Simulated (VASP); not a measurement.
# Ge (Fd-3m) in VASP: further runs, part 2 of 2

VASP 6.6.1. Earlier steps stand in the parts before.

### 4 Single point, PBE

INCAR reads:

```
SYSTEM = Ge
PREC     = Accurate       ! precision mode
ENCUT    = 520            ! plane-wave cutoff, eV
EDIFF    = 1E-6           ! SCF threshold, eV
ISMEAR   = -1             ! smearing method
SIGMA    = 0.04           ! smearing width, eV
LREAL    = .False.        ! projectors in reciprocal space
LASPH    = .True.         ! aspherical terms in the spheres
NELM     = 80             ! most SCF steps
ALGO     = Normal         ! electronic algorithm
ISIF     = 2              ! what is computed and relaxed
LWAVE    = .False.        ! write WAVECAR
LCHARG   = .True.         ! write CHGCAR
GGA      = PE             ! functional
LELF     = .True.         ! ELF
LVHAR    = .True.       
NBANDS   = 21             ! bands
```

KPOINTS reads:

```
Automatic mesh
0
Gamma
  3 3 3
  0 0 0
```

POSCAR reads:

```
Ge
1.0
    0.0000000000      2.8289100000      2.8289100000
    2.8289100000      0.0000000000      2.8289100000
    2.8289100000      2.8289100000      0.0000000000
Ge
2
Direct
    0.7500000000      0.7500000000      0.7500000000
    0.5000000000      0.5000000000      0.5000000000
```

Potentials or basis: VASP PAW PBE potentials, release 64 (Ge_d).

Run with:

```bash
cat potpaw_PBE.64/Ge_d/POTCAR > POTCAR
mpirun -np 1 vasp_std > vasp.out
```

OUTCAR:

```text
SYSTEM = Ge
   PREC = Accurate
   ENCUT = 520
   EDIFF = 1E-6
   ISMEAR = -1
   LREAL = .False.
   LASPH = .True.
   NELM = 80
   ISIF = 2
   GGA = PE

 ion  position               nearest neighbor table
   1  0.750  0.750  0.750-   2 2.45   2 2.45   2 2.45   2 2.45
   2  0.500  0.500  0.500-   1 2.45   1 2.45   1 2.45   1 2.45

  LATTYP: Found a face centered cubic cell.
 ALAT       =     5.6578200000

  Lattice vectors:

 A1 = (   0.0000000000,   2.8289100000,   2.8289100000)
 A2 = (   2.8289100000,   0.0000000000,   2.8289100000)
 A3 = (   2.8289100000,   2.8289100000,   0.0000000000)

Analysis of symmetry for initial positions (statically):
=====================================================================
 Subroutine PRICEL returns:
 Original cell was already a primitive cell.

 Routine SETGRP: Setting up the symmetry group for a
 face centered cubic supercell.

 Subroutine GETGRP returns: Found 48 space group operations
 (whereof 24 operations were pure point group operations)
 out of a pool of 48 trial point group operations.

The static configuration has the point symmetry T_d .
 The point group associated with its full space group is O_h .

Analysis of symmetry for dynamics (positions and initial velocities):
=====================================================================
 Subroutine PRICEL returns:
 Original cell was already a primitive cell.

 Routine SETGRP: Setting up the symmetry group for a
 face centered cubic supercell.

 Subroutine GETGRP returns: Found 48 space group operations
 (whereof 24 operations were pure point group operations)
 out of a pool of 48 trial point group operations.

The dynamic configuration has the point symmetry T_d .
 The point group associated with its full space group is O_h .

 Subroutine INISYM returns: Found 48 space group operations
 (whereof 24 operations are pure point group operations),
 and found     1 'primitive' translations

----------------------------------------------------------------------------------------

                                     Primitive cell

  volume of cell :      45.2780

  direct lattice vectors                    reciprocal lattice vectors
     0.000000000  2.828910000  2.828910000    -0.176746521  0.176746521  0.176746521
     2.828910000  0.000000000  2.828910000     0.176746521 -0.176746521  0.176746521
     2.828910000  2.828910000  0.000000000     0.176746521  0.176746521 -0.176746521

  length of vectors
     4.000682889  4.000682889  4.000682889     0.306133954  0.306133954  0.306133954

  position of ions in fractional coordinates (direct lattice)
     0.750000000  0.750000000  0.750000000
     0.500000000  0.500000000  0.500000000

  ion indices of the primitive-cell ions
   primitive index   ion index
                 1           1
                 2           2

----------------------------------------------------------------------------------------

 KPOINTS: Automatic mesh

Automatic generation of k-mesh.
 Grid dimensions read from file:
 generate k-points for:    3    3    3

 Generating k-lattice:

  Cartesian coordinates                     Fractional coordinates (reciprocal lattice)
    -0.058915507  0.058915507  0.058915507     0.333333333  0.000000000  0.000000000
     0.058915507 -0.058915507  0.058915507     0.000000000  0.333333333  0.000000000
     0.058915507  0.058915507 -0.058915507     0.000000000  0.000000000  0.333333333

  Length of vectors
     0.102044651  0.102044651  0.102044651

  Shift w.r.t. Gamma in fractional coordinates (k-lattice)
     0.000000000  0.000000000  0.000000000

 Subroutine IBZKPT returns following result:
 ===========================================

 Found      4 irreducible k-points:

 Following reciprocal coordinates:
            Coordinates               Weight
  0.000000  0.000000  0.000000      1.000000
  0.333333  0.000000  0.000000      8.000000
  0.333333  0.333333  0.000000      6.000000
 -0.333333  0.333333  0.000000     12.000000
   k-points           NKPTS =      4   k-points in BZ     NKDIM =      4   number of bands    NBANDS=     21
   number of dos      NEDOS =    301   number of ions     NIONS =      2
   total plane-waves  NPLWV =  27000
   dimension x,y,z NGX =    30 NGY =   30 NGZ =   30
   dimension x,y,z NGXF=    60 NGYF=   60 NGZF=   60
   ions per type =               2
   NGX,Y,Z   is equivalent  to a cutoff of  12.47, 12.47, 12.47 a.u.
   NGXF,Y,Z  is equivalent  to a cutoff of  24.93, 24.93, 24.93 a.u.
 SYSTEM =  Ge
   PREC   = accura    normal or accurate (medium, high low for compatibility)
   ISTART =      0    job   : 0-new  1-cont  2-samecut
   ICHARG =      2    charge: 1-file 2-atom 10-const
   ISPIN  =      1    spin polarized calculation?
   LNONCOLLINEAR =      F non collinear calculations
   LSORBIT =      F    spin-orbit coupling
   LASPH  =      T    aspherical Exc in radial PAW
   ENCUT  =  520.0 eV  38.22 Ry    6.18 a.u.   7.44  7.44  7.44*2*pi/ulx,y,z
   NELM   =     80;   NELMIN=  2; NELMDL= -5     # of ELM steps
   EDIFF  = 0.1E-05   stopping-criterion for ELM
   LREAL  =      F    real-space projection
   EDIFFG = 0.1E-04   stopping-criterion for IOM
   NSW    =      0    number of steps for IOM
   IBRION =     -1    ionic relax: 0-MD 1-quasi-New 2-CG
   NFREE  =      0    steps in history (QN), initial steepest desc. (CG)
   ISIF   =      2    stress and relaxation
   ISYM   =      2    0-nonsym 1-usesym 2-fastsym
   POTIM  = 0.5000    time-step for ionic-motion
   TEBEG  =    0.0;   TEEND  =   0.0 temperature during run
   PSTRESS=    0.0 pullay stress
   NELECT =      28.0000    total number of electrons
   NUPDOWN=      -1.0000    fix difference up-down
   EMIN   =  10.00;   EMAX   =-10.00  energy-range for DOS
   EFERMI =   0.00;   METHOD = LEGACY
   ISMEAR =    -1;   SIGMA  =   0.04  broadening in eV -4-tet -1-fermi 0-gaus
   EFERMI_NEDOS =   21; number of points for ismear=-14 and -15
   IALGO  =     38    algorithm
   IMIX   =      4    mixing-type and parameters
     AMIX     =   0.40;   BMIX     =  1.00
     AMIX_MAG =   1.60;   BMIX_MAG =  1.00
  volume/ion in A,a.u.               =      22.64       152.78
  Fermi-wavevector in a.u.,A,eV,Ry     =   1.394756  2.635708 26.468033  1.945346
  Thomas-Fermi vector in A             =   2.518275
   LORBIT       =      0    0 simple, 1 ext, 2 COOP (PROOUT), +10 PAW based schemes
   GGA     = PE    functional components
   LHFCALC =     F    Hartree Fock is set to
   AEXX    =    0.0000 exact exchange contribution
   IVDW    =     0    specifies the selected vdW correction
   LEPSILON=     F    determine dielectric tensor
   LRPA    =     F    only Hartree local field effects (RPA)
 non-spin polarized calculation
  energy-cutoff  :      520.00
  volume of cell :       45.28
 maximum number of plane-waves:      1243
 NGX is ok and might be reduce to    30
   NGX = 15   NGY = 15   NGZ = 15

 number of electron      28.0000022 magnetization

 Free energy of the ion-electron system (eV)
  ---------------------------------------------------
  ext. energy  EPLUGINS =         0.00000000
  ---------------------------------------------------
  free energy    TOTEN  =        -8.24163680 eV

  energy without entropy =       -8.23528169  energy(sigma->0) =       -8.23845924

 E-fermi :   5.1573     XC(G=0):  -9.8378

 val. band max:        5.1477282473   @ k =   0.0000   0.0000   0.0000
 cond. band min:       5.5032094578   @ k =   0.3333   0.0000   0.0000
 fundamental gap:      0.3554812105
 Fermi energy:         5.1572714269

 k-point     1 :       0.0000    0.0000    0.0000
  band No.  band energies     occupation
      1     -19.6681      2.00000
      2     -19.6681      2.00000
      3     -19.6681      2.00000
      4     -19.6339      2.00000
      5     -19.6339      2.00000
      6     -19.4220      2.00000
[... 13 lines left out ...]
     20      14.5221      0.00000
     21      14.5221      0.00000

 k-point     2 :       0.3333    0.0000    0.0000
  band No.  band energies     occupation
      1     -19.6904      2.00000
      2     -19.6904      2.00000
      3     -19.6552      2.00000
      4     -19.5971      2.00000
      5     -19.5971      2.00000
      6     -19.4536      2.00000
[... 13 lines left out ...]
     20      14.0339      0.00000
     21      14.0339      0.00000

 k-point     3 :       0.3333    0.3333    0.0000
  band No.  band energies     occupation
      1     -19.6945      2.00000
      2     -19.6945      2.00000
      3     -19.6643      2.00000
      4     -19.5755      2.00000
      5     -19.5475      2.00000
      6     -19.5290      2.00000
[... 13 lines left out ...]
     20      16.4165      0.00000
     21      16.9909      0.00000

 k-point     4 :      -0.3333    0.3333    0.0000
  band No.  band energies     occupation
      1     -19.7202      2.00000
      2     -19.7035      2.00000
      3     -19.6148      2.00000
      4     -19.5447      2.00000
      5     -19.5390      2.00000
      6     -19.5249      2.00000
[... 13 lines left out ...]
     20      13.9982      0.00000
     21      18.6830      0.00000

------------------------ aborting loop because EDIFF is reached ----------------------------------------

  FORCE on cell =-STRESS in cart. coord.  units (eV):
  Direction    XX          YY          ZZ          XY          YZ          ZX
  --------------------------------------------------------------------------------------
  -------------------------------------------------------------------------------------
  Total        1.6184134      1.6184134      1.6184134      0.0000000      0.0000000      0.0000000
  in kB       57.2680859     57.2680859     57.2680859      0.0000000      0.0000000      0.0000000
  external PRESSURE =      57.2680859 kB  Pullay stress =       0.0000000 kB

 VOLUME and BASIS-vectors are now :
 -----------------------------------------------------------------------------
  energy-cutoff  :      520.00
  volume of cell :       45.28
      direct lattice vectors                 reciprocal lattice vectors
     0.000000000  2.828910000  2.828910000    -0.176746521  0.176746521  0.176746521
     2.828910000  0.000000000  2.828910000     0.176746521 -0.176746521  0.176746521
     2.828910000  2.828910000  0.000000000     0.176746521  0.176746521 -0.176746521

 POSITION                                       TOTAL-FORCE (eV/Angst)
 -----------------------------------------------------------------------------------
      4.24336      4.24336      4.24336         0.000000     -0.000000     -0.000000
      2.82891      2.82891      2.82891        -0.000000      0.000000      0.000000
 -----------------------------------------------------------------------------------
    total drift:                                0.000000     -0.000000     -0.000000

  FREE ENERGIE OF THE ION-ELECTRON SYSTEM (eV)
  ---------------------------------------------------
  free  energy   TOTEN  =        -8.2416368007 eV

  energy  without entropy=       -8.2352816877  energy(sigma->0) =       -8.23845924
```

Wall time 4.8 s (1 thread of Intel Xeon Platinum 8488C (Sapphire Rapids), shared host); peak memory 0.15 GiB.

What came out:

| Property | Result |
| --- | --- |
| Free energy | -8.2416 eV |
| Pressure | 5.7 GPa |

Levels at points of the mesh, in eV from the Fermi level:
```csv
k point,band 12,band 13,band 14,band 15,band 16,band 17
"(0.00, 0.00, 0.00)",-0.06,-0.06,-0.06,-0.01,2.45,2.45
```

Caveat: the k points lie up to 0.64 Å⁻¹ apart.

### 5 Single point, RPBE, collinear spin, antiferromagnetic start (volume scaled by 0.94)

INCAR reads:

```
PREC = Accurate
ENCUT = 520
EDIFF = 1E-6
ISMEAR = -1
SIGMA = 0.05
LREAL = False
LASPH = True
NELM = 150
ALGO = Normal
ISIF = 2
LWAVE = False
LCHARG = True
ISPIN = 2
MAGMOM = 0.5 -0.5
LORBIT = 11
GGA = RP
LELF = True
LVHAR = True
NBANDS = 25
```

KPOINTS reads:

```
regular mesh
0
Gamma
  8 8 8
```

POSCAR reads:

```
Ge
1.0
    0.0000000000      2.7711609388      2.7711609388
    2.7711609388      0.0000000000      2.7711609388
    2.7711609388      2.7711609388      0.0000000000
Ge
2
Direct
    0.7500000000      0.7500000000      0.7500000000
    0.5000000000      0.5000000000      0.5000000000
```

Run with:

```bash
cat potpaw_PBE.64/Ge_d/POTCAR > POTCAR
mpirun -np 1 vasp_std > vasp.out
```

Wall time 42 s (1 thread of Intel Xeon Platinum 8488C (Sapphire Rapids), shared host); peak memory 0.2 GiB.

Results (log left out):

```
Free energy                                           : -8.1619 eV
Pressure                                              : 11.0 GPa
Band gap on the k mesh                                : 0.46 eV, indirect (least direct gap 0.73 eV)
Net moment                                            : 0.00 μB per cell
Valence electrons inside the program's atomic spheres : Ge 12.50
```

Levels at points of the mesh, in eV from the valence-band top:
Spin up:
| k point | band 11 | band 12 | band 13 | band 14 | band 15 | band 16 | band 17 | band 18 |
| --- | --- | --- | --- | --- | --- | --- | --- | --- |
| (0.00, 0.00, 0.00) | -13.23 | 0.00 | 0.00 | 0.00 | 0.73 | 2.58 | 2.58 | 2.58 |
| (0.50, 0.00, 0.00) | -10.99 | -7.87 | -1.50 | -1.50 | 0.46 | 3.79 | 3.79 | 7.29 |
| (0.50, 0.50, 0.00) | -9.10 | -9.10 | -3.30 | -3.30 | 0.73 | 0.73 | 10.09 | 10.09 |
Spin down:
```
           k point  band 10  band 11  band 12  band 13  band 14  band 15  band 16  band 17  band 18  band 19
(0.00, 0.00, 0.00)   -24.63   -13.23     0.00     0.00     0.00     0.73     2.58     2.58     2.58     6.76
(0.50, 0.00, 0.00)   -24.60   -10.99    -7.87    -1.50    -1.50     0.46     3.79     3.79     7.29    11.12
(0.50, 0.50, 0.00)   -24.59    -9.10    -9.10    -3.30    -3.30     0.73     0.73    10.09    10.09    12.37
```

Caveat: the PAW data sets were made with another functional, which shifts forces and pressure a little.

### 6 Overview

| level | spin | cell | k mesh | smearing | gap on the mesh (eV) | pressure (GPa) | moment (μB) |
| --- | --- | --- | --- | --- | --- | --- | --- |
| PBE | off | a = 4.001 Å, angles 60.0°, 2 atoms | 4 × 4 × 4 | fermi-dirac 0.04 eV | - | 4.2 | - |
| PBE | collinear, antiferromagnetic start | a = 4.074 Å, angles 60.0°, 2 atoms | 8 × 8 × 8 | fermi-dirac 0.025 eV | none | 0.0 | 0.00 |
| PBE | off | a = 4.001 Å, angles 60.0°, 2 atoms | 3 × 3 × 3 | fermi-dirac 0.04 eV | - | 5.7 | - |
| RPBE | collinear, antiferromagnetic start | a = 3.919 Å, angles 60.0°, 2 atoms | 8 × 8 × 8 | fermi-dirac 0.05 eV | 0.46 | 11.0 | 0.00 |

Alike in all rows: task single point; potentials or basis VASP PAW PBE potentials, release 64 (Ge_d); cutoff (eV) 520.

Caveats: some runs use coarse meshes; the PAW data sets were made with another functional, which shifts forces and pressure a little (some runs).

Absolute energies hang on the potentials; compare differences alone.

### 7 How close it comes

Step 3. A measured gap of Ge is 0.744 eV (indirect; 0 K; “Temperature-dependent photoluminescence in Ge: experiment and theory”, 2020, arxiv:2003.00143); the calculated 0.00 eV misses it by -0.74 eV. 3 values of this kind are on record (0.666 to 0.807 eV); this one was drawn at random among those near their median. Spin-orbit coupling on Ge is left out. The value is that of PBE on a finite k mesh, which can miss the band edges, without temperature or zero-point motion. Semilocal functionals fall short of measured gaps as a rule.
